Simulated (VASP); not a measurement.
A run of VASP 6.6.1:

INCAR

```
SYSTEM = LiH
  ALGO = Normal
  EDIFF = 1E-7
  EDIFFG = -0.002
  ENCUT = 750
  GGA = PE
  GGA_COMPAT = .FALSE.
  IBRION = 2
  ISIF = 3
  ISMEAR = 0
  LASPH = .TRUE.
  LCHARG = .FALSE.
  LREAL = .FALSE.
  LWAVE = .FALSE.
  NELM = 120
  NELMIN = 4
  NSW = 100
  PREC = Accurate
  SIGMA = 0.02
```

Contents of KPOINTS:

```
k-points
0
G
  10 10 10
  0 0 0
```

Contents of POSCAR:

```
LiH
1.0
    0.0000000000      2.0367500000      2.0367500000
    2.0367500000      0.0000000000      2.0367500000
    2.0367500000      2.0367500000      0.0000000000
Li H
1 1
Direct
    0.0000000000      0.0000000000      0.0000000000
    0.5000000000      0.5000000000      0.5000000000
```

Potentials or basis: VASP PAW PBE potentials, release 64 (Li_sv, H).

Command:

```bash
$ cat potpaw_PBE.64/Li_sv/POTCAR potpaw_PBE.64/H/POTCAR > POTCAR
$ mpirun -np 1 vasp_std > vasp.out
```

Hardware: 1 thread of Intel Xeon 8481C (shared host).

Task: Estimate the wall time of this run.

Result: It took 52 s on 1 thread of Intel Xeon 8481C (shared host), peak memory 0.15 GiB. Counts: scf iterations 33, k points 47, ion steps 4.
